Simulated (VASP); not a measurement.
# GaSb (F-43m) in VASP: single point with PBE

Aim: the single point of GaSb with PBE.

All numbers are computed with VASP 6.6.1; they aren't measurements. Logs are shortened: lines on timing, memory, paths and dates and some standing lists are left out, and cuts for length are marked.

### Step 1. The cell of the first run

The structure is cubic, space group F-43m (No. 216). Conventional cell: a = 6.118 Å, b = 6.118 Å, c = 6.118 Å, α = 90.00°, β = 90.00°, γ = 90.00°. Ga (site symmetry -43m) has 4 Sb at 2.65 Å within 3.5 Å. Within 3.5 Å of Sb (site symmetry -43m) lie 4 Ga at 2.65 Å.

### Step 2. Single point, PBE

Input file INCAR:

```
ALGO     = Normal         # electronic algorithm
EDIFF    = 1E-6           # SCF threshold, eV
ENCUT    = 500            # plane-wave cutoff, eV
GGA      = PE             # functional
GGA_COMPAT= False        
ISIF     = 2              # what is computed and relaxed
ISMEAR   = 0              # smearing method
LASPH    = True           # aspherical terms in the spheres
LCHARG   = False          # write CHGCAR
LREAL    = False          # projectors in reciprocal space
LWAVE    = False          # write WAVECAR
NBANDS   = 16             # bands
NELM     = 120            # most SCF steps
PREC     = Accurate       # precision mode
SIGMA    = 0.1            # smearing width, eV
```

Input file KPOINTS:

```
k-points
0
Gamma
  20 20 20
```

Input file POSCAR:

```
GaSb
1.0
    0.0000000000      3.0590000000      3.0590000000
    3.0590000000      0.0000000000      3.0590000000
    3.0590000000      3.0590000000      0.0000000000
Ga Sb
1 1
Direct
    0.0000000000      0.0000000000      0.0000000000
    0.2500000000      0.2500000000      0.2500000000
```

Potentials or basis: VASP PAW PBE potentials, release 64 (Ga_d, Sb).

The run is started by

```console
$ cat potpaw_PBE.64/Ga_d/POTCAR potpaw_PBE.64/Sb/POTCAR > POTCAR
$ mpirun -np 1 vasp_std > vasp.out
```

OUTCAR:

```text
EDIFF = 1E-6
   ENCUT = 500
   GGA = PE
   ISIF = 2
   ISMEAR = 0
   LASPH = True
   LREAL = False
   NELM = 120
   PREC = Accurate

 ion  position               nearest neighbor table
   1  0.000  0.000  0.000-   2 2.65   2 2.65   2 2.65   2 2.65
   2  0.250  0.250  0.250-   1 2.65   1 2.65   1 2.65   1 2.65

  LATTYP: Found a face centered cubic cell.
 ALAT       =     6.1180000000

  Lattice vectors:

 A1 = (   0.0000000000,   3.0590000000,   3.0590000000)
 A2 = (   3.0590000000,   0.0000000000,   3.0590000000)
 A3 = (   3.0590000000,   3.0590000000,   0.0000000000)

Analysis of symmetry for initial positions (statically):
=====================================================================
 Subroutine PRICEL returns:
 Original cell was already a primitive cell.

 Routine SETGRP: Setting up the symmetry group for a
 face centered cubic supercell.

 Subroutine GETGRP returns: Found 24 space group operations
 (whereof 24 operations were pure point group operations)
 out of a pool of 48 trial point group operations.

The static configuration has the point symmetry T_d .

Analysis of symmetry for dynamics (positions and initial velocities):
=====================================================================
 Subroutine PRICEL returns:
 Original cell was already a primitive cell.

 Routine SETGRP: Setting up the symmetry group for a
 face centered cubic supercell.

 Subroutine GETGRP returns: Found 24 space group operations
 (whereof 24 operations were pure point group operations)
 out of a pool of 48 trial point group operations.

The dynamic configuration has the point symmetry T_d .

 Subroutine INISYM returns: Found 24 space group operations
 (whereof 24 operations are pure point group operations),
 and found     1 'primitive' translations

----------------------------------------------------------------------------------------

                                     Primitive cell

  volume of cell :      57.2491

  direct lattice vectors                    reciprocal lattice vectors
     0.000000000  3.059000000  3.059000000    -0.163452109  0.163452109  0.163452109
     3.059000000  0.000000000  3.059000000     0.163452109 -0.163452109  0.163452109
     3.059000000  3.059000000  0.000000000     0.163452109  0.163452109 -0.163452109

  length of vectors
     4.326079287  4.326079287  4.326079287     0.283107357  0.283107357  0.283107357

  position of ions in fractional coordinates (direct lattice)
     0.000000000  0.000000000  0.000000000
     0.250000000  0.250000000  0.250000000

  ion indices of the primitive-cell ions
   primitive index   ion index
                 1           1
                 2           2

----------------------------------------------------------------------------------------

 KPOINTS: k-points

Automatic generation of k-mesh.
 Grid dimensions read from file:
 generate k-points for:   20   20   20

 Generating k-lattice:

  Cartesian coordinates                     Fractional coordinates (reciprocal lattice)
    -0.008172605  0.008172605  0.008172605     0.050000000  0.000000000  0.000000000
     0.008172605 -0.008172605  0.008172605     0.000000000  0.050000000  0.000000000
     0.008172605  0.008172605 -0.008172605     0.000000000  0.000000000  0.050000000

  Length of vectors
     0.014155368  0.014155368  0.014155368

  Shift w.r.t. Gamma in fractional coordinates (k-lattice)
     0.000000000  0.000000000  0.000000000

 Subroutine IBZKPT returns following result:
 ===========================================

 Found    256 irreducible k-points:

 Following reciprocal coordinates:
            Coordinates               Weight
  0.000000  0.000000  0.000000      1.000000
  0.050000  0.000000  0.000000      8.000000
  0.100000  0.000000  0.000000      8.000000
  0.150000  0.000000  0.000000      8.000000
  0.200000  0.000000  0.000000      8.000000
  0.250000  0.000000  0.000000      8.000000
[... 16 lines left out ...]
 -0.400000  0.050000  0.000000     24.000000
 -0.350000  0.050000  0.000000     24.000000
 [... further k-points ...]
   k-points           NKPTS =    256   k-points in BZ     NKDIM =    256   number of bands    NBANDS=     16
   number of dos      NEDOS =    301   number of ions     NIONS =      2
   total plane-waves  NPLWV =  32768
   dimension x,y,z NGX =    32 NGY =   32 NGZ =   32
   dimension x,y,z NGXF=    64 NGYF=   64 NGZF=   64
   ions per type =               1   1
   NGX,Y,Z   is equivalent  to a cutoff of  12.30, 12.30, 12.30 a.u.
   NGXF,Y,Z  is equivalent  to a cutoff of  24.59, 24.59, 24.59 a.u.
 SYSTEM =  unknown system
   PREC   = accura    normal or accurate (medium, high low for compatibility)
   ISTART =      0    job   : 0-new  1-cont  2-samecut
   ICHARG =      2    charge: 1-file 2-atom 10-const
   ISPIN  =      1    spin polarized calculation?
   LNONCOLLINEAR =      F non collinear calculations
   LSORBIT =      F    spin-orbit coupling
   LASPH  =      T    aspherical Exc in radial PAW
   ENCUT  =  500.0 eV  36.75 Ry    6.06 a.u.   7.89  7.89  7.89*2*pi/ulx,y,z
   NELM   =    120;   NELMIN=  2; NELMDL= -5     # of ELM steps
   EDIFF  = 0.1E-05   stopping-criterion for ELM
   LREAL  =      F    real-space projection
   EDIFFG = 0.1E-04   stopping-criterion for IOM
   NSW    =      0    number of steps for IOM
   IBRION =     -1    ionic relax: 0-MD 1-quasi-New 2-CG
   NFREE  =      0    steps in history (QN), initial steepest desc. (CG)
   ISIF   =      2    stress and relaxation
   ISYM   =      2    0-nonsym 1-usesym 2-fastsym
   POTIM  = 0.5000    time-step for ionic-motion
   TEBEG  =    0.0;   TEEND  =   0.0 temperature during run
   PSTRESS=    0.0 pullay stress
   NELECT =      18.0000    total number of electrons
   NUPDOWN=      -1.0000    fix difference up-down
   EMIN   =  10.00;   EMAX   =-10.00  energy-range for DOS
   EFERMI =   0.00;   METHOD = LEGACY
   ISMEAR =     0;   SIGMA  =   0.10  broadening in eV -4-tet -1-fermi 0-gaus
   EFERMI_NEDOS =   21; number of points for ismear=-14 and -15
   IALGO  =     38    algorithm
   IMIX   =      4    mixing-type and parameters
     AMIX     =   0.40;   BMIX     =  1.00
     AMIX_MAG =   1.60;   BMIX_MAG =  1.00
  volume/ion in A,a.u.               =      28.62       193.17
  Fermi-wavevector in a.u.,A,eV,Ry     =   1.113208  2.103657 16.860766  1.239231
  Thomas-Fermi vector in A             =   2.249790
   LORBIT       =      0    0 simple, 1 ext, 2 COOP (PROOUT), +10 PAW based schemes
   GGA     = PE    functional components
   LHFCALC =     F    Hartree Fock is set to
   AEXX    =    0.0000 exact exchange contribution
   IVDW    =     0    specifies the selected vdW correction
   LEPSILON=     F    determine dielectric tensor
   LRPA    =     F    only Hartree local field effects (RPA)
 non-spin polarized calculation
 Gauss-broadening in eV      SIGMA  =   0.10
  energy-cutoff  :      500.00
  volume of cell :       57.25
 maximum number of plane-waves:      1475
   NGX = 15   NGY = 15   NGZ = 15

 number of electron      17.9999986 magnetization

 Free energy of the ion-electron system (eV)
  ---------------------------------------------------
  ext. energy  EPLUGINS =         0.00000000
  ---------------------------------------------------
  free energy    TOTEN  =        -7.35343569 eV

  energy without entropy =       -7.35339806  energy(sigma->0) =       -7.35341688

 E-fermi :   4.9684     XC(G=0):  -9.0899

 val. band max:        4.9053620469   @ k =   0.0000   0.0000   0.0000
 cond. band min:       5.2725389785   @ k =   0.5000   0.0000   0.0000
 fundamental gap:      0.3671769316
 Fermi energy:         4.9684486341

 k-point     1 :       0.0000    0.0000    0.0000
  band No.  band energies     occupation
      1     -10.1635      2.00000
      2     -10.1635      2.00000
      3     -10.1635      2.00000
      4     -10.1138      2.00000
      5     -10.1138      2.00000
      6      -6.6076      2.00000
[... 8 lines left out ...]
     15      13.4614      0.00000
     16      13.4614      0.00000

 k-point     2 :       0.0500    0.0000    0.0000
  band No.  band energies     occupation
      1     -10.1642      2.00000
      2     -10.1632      2.00000
      3     -10.1632      2.00000
      4     -10.1138      2.00000
      5     -10.1138      2.00000
      6      -6.5818      2.00000
[... 8 lines left out ...]
     15      13.2060      0.00000
     16      13.2060      0.00000

 k-point     3 :       0.1000    0.0000    0.0000
  band No.  band energies     occupation
      1     -10.1662      2.00000
      2     -10.1623      2.00000
      3     -10.1623      2.00000
      4     -10.1139      2.00000
      5     -10.1139      2.00000
      6      -6.5049      2.00000
[... 8 lines left out ...]
     15      12.8272      0.00000
     16      12.8272      0.00000

 k-point     4 :       0.1500    0.0000    0.0000
  band No.  band energies     occupation
      1     -10.1693      2.00000
      2     -10.1610      2.00000
      3     -10.1610      2.00000
      4     -10.1140      2.00000
      5     -10.1140      2.00000
      6      -6.3785      2.00000
[... 8 lines left out ...]
     15      12.5389      0.00000
     16      12.5389      0.00000
[... 324 lines left out ...]
 k-point    22 :      -0.4500    0.0500    0.0000
  band No.  band energies     occupation
      1     -10.1912      2.00000
      2     -10.1526      2.00000
      3     -10.1526      2.00000
      4     -10.1137      2.00000
      5     -10.1136      2.00000
      6      -4.9958      2.00000
[... 8 lines left out ...]
     15      14.2063      0.00000
     16      14.6226      0.00000

 k-point    23 :      -0.4000    0.0500    0.0000
  band No.  band energies     occupation
      1     -10.1897      2.00000
      2     -10.1532      2.00000
      3     -10.1530      2.00000
      4     -10.1140      2.00000
      5     -10.1135      2.00000
      6      -5.1497      2.00000
[... 8 lines left out ...]
     15      13.5269      0.00000
     16      14.5589      0.00000

 k-point    24 :      -0.3500    0.0500    0.0000
  band No.  band energies     occupation
      1     -10.1871      2.00000
      2     -10.1542      2.00000
      3     -10.1537      2.00000
      4     -10.1143      2.00000
      5     -10.1136      2.00000
      6      -5.3816      2.00000
[... 8 lines left out ...]
     15      12.9233      0.00000
     16      13.9544      0.00000

 [... further k-points ...]

------------------------ aborting loop because EDIFF is reached ----------------------------------------

  FORCE on cell =-STRESS in cart. coord.  units (eV):
  Direction    XX          YY          ZZ          XY          YZ          ZX
  --------------------------------------------------------------------------------------
  -------------------------------------------------------------------------------------
  Total        0.8563267      0.8563267      0.8563267      0.0000000      0.0000000      0.0000000
  in kB       23.9652312     23.9652312     23.9652312      0.0000000      0.0000000      0.0000000
  external PRESSURE =      23.9652312 kB  Pullay stress =       0.0000000 kB

 VOLUME and BASIS-vectors are now :
 -----------------------------------------------------------------------------
  energy-cutoff  :      500.00
  volume of cell :       57.25
      direct lattice vectors                 reciprocal lattice vectors
     0.000000000  3.059000000  3.059000000    -0.163452109  0.163452109  0.163452109
     3.059000000  0.000000000  3.059000000     0.163452109 -0.163452109  0.163452109
     3.059000000  3.059000000  0.000000000     0.163452109  0.163452109 -0.163452109

 POSITION                                       TOTAL-FORCE (eV/Angst)
 -----------------------------------------------------------------------------------
      0.00000      0.00000      0.00000        -0.000000      0.000000      0.000000
      1.52950      1.52950      1.52950         0.000000     -0.000000     -0.000000
 -----------------------------------------------------------------------------------
    total drift:                                0.000000      0.000000      0.000000

  FREE ENERGIE OF THE ION-ELECTRON SYSTEM (eV)
  ---------------------------------------------------
  free  energy   TOTEN  =        -7.3534356941 eV

  energy  without entropy=       -7.3533980608  energy(sigma->0) =       -7.35341688
```

Wall time 3.5 min (1 thread of AMD EPYC (Zen 3), shared host); peak memory 0.33 GiB.

What came out:

* Free energy: -7.3534 eV
* Pressure: 2.4 GPa
* Band gap on the k mesh: 0.04 eV

Levels at points of the mesh, in eV from the valence-band top:
```csv
k point,band 6,band 7,band 8,band 9,band 10,band 11,band 12,band 13
"(0.00, 0.00, 0.00)",-11.48,0.00,0.00,0.00,0.04,2.78,2.78,2.78
"(0.50, 0.00, 0.00)",-9.85,-6.36,-1.15,-1.15,0.40,3.75,3.75,6.47
"(0.50, 0.50, 0.00)",-9.02,-6.81,-2.57,-2.57,0.91,1.25,8.68,8.68
```

Caveat: the smearing spreads over this small gap; semilocal functionals underestimate gaps, and a narrow one can read as zero; spin-orbit coupling is left out, which moves the levels of the heavy elements. A k mesh can miss the band edges.

The gap in the log of VASP goes by the Fermi energy; the results here count the filled bands.